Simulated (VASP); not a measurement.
ZnIn2O6, 9 atoms in the cell. The structure is trigonal, space group P-3m1 (No. 164). The conventional cell has a = 6.051 Å, b = 6.051 Å, c = 3.271 Å, α = 90.00°, β = 90.00°, γ = 120.00°. Zn (site symmetry -3m) has 6 O at 2.10 Å within 2.8 Å. In (site symmetry 3m) has 6 O at 2.22 to 2.25 Å within 2.9 Å. O (site symmetry m) has 1 Zn at 2.10 Å and 2 In at 2.22 to 2.25 Å and 6 O at 2.45 to 2.68 Å within 2.8 Å. 

```yaml
Program: VASP 6.6.1
Task: single point
Functional: PBE
Potentials_or_basis: VASP PAW PBE potentials, release 64 (Zn, In_d, O)
Cutoff: 520 eV
k_mesh: 3 × 3 × 6
Occupations: gaussian, width 0.1 eV
Spin: collinear spin, ferromagnetic start
Starting_moments: "[0.0, 0.0, 0.0, 0.7, 0.7, 0.7, 0.7, 0.7, 0.7] μB"
Dipole_correction: no
Further_INCAR_settings: ALGO = Normal; EDIFF = 1e-06; NBANDS = 51
```

Potentials or basis: VASP PAW PBE potentials, release 64 (Zn, In_d, O).

The run is started by

```bash
$ cat potpaw_PBE.64/Zn/POTCAR potpaw_PBE.64/In_d/POTCAR potpaw_PBE.64/O/POTCAR > POTCAR
$ mpirun -np 1 vasp_std > vasp.out
```

Hardware: 1 thread of Intel Xeon 8481C, on a shared host.

Q: Estimate the wall time of this run.

A: Wall time 100 s on 1 thread of Intel Xeon 8481C, on a shared host, peak memory 0.33 GiB. Counts: scf iterations 17, k points 14.
